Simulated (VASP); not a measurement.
Wanted: the native input for a VASP 6.6.1 run.

| Property | Result |
| --- | --- |
| Task | single point |
| Functional | PBE |
| Potentials or basis | VASP PAW PBE potentials, release 64 (Li_sv, Nb_sv, O) |
| Cutoff | 520 eV |
| k mesh | 1 × 1 × 1 |
| Occupations | gaussian, width 0.01 eV |
| Spin | no spin polarisation |
| Dipole correction | no |
| Further INCAR settings | LREAL = Auto; ALGO = Normal; EDIFF = 1e-07; NBANDS = 318 |

The structure of LiNbO3 lies in POSCAR:

```
LiNbO3
1.0
    5.1899002718      2.9963903190      9.3444465000
   -5.1899002718      2.9963903190      9.3444465000
    0.0000000000     -5.9927806380      9.3444465000
Li Nb O
16 16 48
Direct
    0.3592319430      0.3592319430      0.3592319430
    0.1092319430      0.1092319430      0.1092319430
    0.3592319430      0.3592319430      0.8592319430
    0.1092319430      0.1092319430      0.6092319430
    0.3592319430      0.8592319430      0.3592319430
    0.1092319430      0.6092319430      0.1092319430
    0.3592319430      0.8592319430      0.8592319430
    0.1092319430      0.6092319430      0.6092319430
    0.8592319430      0.3592319430      0.3592319430
    0.6092319430      0.1092319430      0.1092319430
    0.8592319430      0.3592319430      0.8592319430
    0.6092319430      0.1092319430      0.6092319430
    0.8592319430      0.8592319430      0.3592319430
    0.6092319430      0.6092319430      0.1092319430
    0.8592319430      0.8592319430      0.8592319430
    0.6092319430      0.6092319430      0.6092319430
    0.4992598063      0.4992598063      0.4992598063
    0.2492598063      0.2492598063      0.2492598063
    0.4992598063      0.4992598063      0.9992598063
    0.2492598063      0.2492598063      0.7492598063
    0.4992598063      0.9992598063      0.4992598063
    0.2492598063      0.7492598063      0.2492598063
    0.4992598063      0.9992598063      0.9992598063
    0.2492598063      0.7492598063      0.7492598063
    0.9992598063      0.4992598063      0.4992598063
    0.7492598063      0.2492598063      0.2492598063
    0.9992598063      0.4992598063      0.9992598063
    0.7492598063      0.2492598063      0.7492598063
    0.9992598063      0.9992598063      0.4992598063
    0.7492598063      0.7492598063      0.2492598063
    0.9992598063      0.9992598063      0.9992598063
    0.7492598063      0.7492598063      0.7492598063
    0.1399505052      0.3207579546      0.4448922960
    0.3207579546      0.4448922960      0.1399505052
    0.4448922960      0.1399505052      0.3207579546
    0.1948922960      0.0707579546      0.3899505052
    0.3899505052      0.1948922960      0.0707579546
    0.0707579546      0.3899505052      0.1948922960
    0.1399505052      0.3207579546      0.9448922960
    0.3207579546      0.4448922960      0.6399505052
    0.4448922960      0.1399505052      0.8207579546
    0.1948922960      0.0707579546      0.8899505052
    0.3899505052      0.1948922960      0.5707579546
    0.0707579546      0.3899505052      0.6948922960
    0.1399505052      0.8207579546      0.4448922960
    0.3207579546      0.9448922960      0.1399505052
    0.4448922960      0.6399505052      0.3207579546
    0.1948922960      0.5707579546      0.3899505052
    0.3899505052      0.6948922960      0.0707579546
    0.0707579546      0.8899505052      0.1948922960
    0.1399505052      0.8207579546      0.9448922960
    0.3207579546      0.9448922960      0.6399505052
    0.4448922960      0.6399505052      0.8207579546
    0.1948922960      0.5707579546      0.8899505052
    0.3899505052      0.6948922960      0.5707579546
    0.0707579546      0.8899505052      0.6948922960
    0.6399505052      0.3207579546      0.4448922960
    0.8207579546      0.4448922960      0.1399505052
    0.9448922960      0.1399505052      0.3207579546
    0.6948922960      0.0707579546      0.3899505052
    0.8899505052      0.1948922960      0.0707579546
    0.5707579546      0.3899505052      0.1948922960
    0.6399505052      0.3207579546      0.9448922960
    0.8207579546      0.4448922960      0.6399505052
    0.9448922960      0.1399505052      0.8207579546
    0.6948922960      0.0707579546      0.8899505052
    0.8899505052      0.1948922960      0.5707579546
    0.5707579546      0.3899505052      0.6948922960
    0.6399505052      0.8207579546      0.4448922960
    0.8207579546      0.9448922960      0.1399505052
    0.9448922960      0.6399505052      0.3207579546
    0.6948922960      0.5707579546      0.3899505052
    0.8899505052      0.6948922960      0.0707579546
    0.5707579546      0.8899505052      0.1948922960
    0.6399505052      0.8207579546      0.9448922960
    0.8207579546      0.9448922960      0.6399505052
    0.9448922960      0.6399505052      0.8207579546
    0.6948922960      0.5707579546      0.8899505052
    0.8899505052      0.6948922960      0.5707579546
    0.5707579546      0.8899505052      0.6948922960
```

The input as run:

INCAR

```
  ALGO = Normal
  EDIFF = 1E-7
  ENCUT = 520
  GGA = PE
  ISIF = 2
  ISMEAR = 0
  LASPH = True
  LCHARG = True
  LELF = True
  LREAL = Auto
  LVHAR = True
  LWAVE = False
  NBANDS = 318
  NELM = 80
  PREC = Accurate
  SIGMA = 0.01
```

KPOINTS

```
k-points
0
Gamma
  1 1 1
```

Potentials or basis: VASP PAW PBE potentials, release 64 (Li_sv, Nb_sv, O).

Command:

```sh
$ cat potpaw_PBE.64/Li_sv/POTCAR potpaw_PBE.64/Nb_sv/POTCAR potpaw_PBE.64/O/POTCAR > POTCAR
$ mpirun -np 1 vasp_gam > vasp.out
```

Results of the run:

- Largest force: 0.028 eV/Å
- Band gap on the k mesh: 3.67 eV

Caveat: the k points lie up to 0.73 Å⁻¹ apart.

It took 12 min on 1 thread of Intel(R) Xeon(R) 6975P-C (Granite Rapids), on a shared host, peak memory 1.1 GiB.
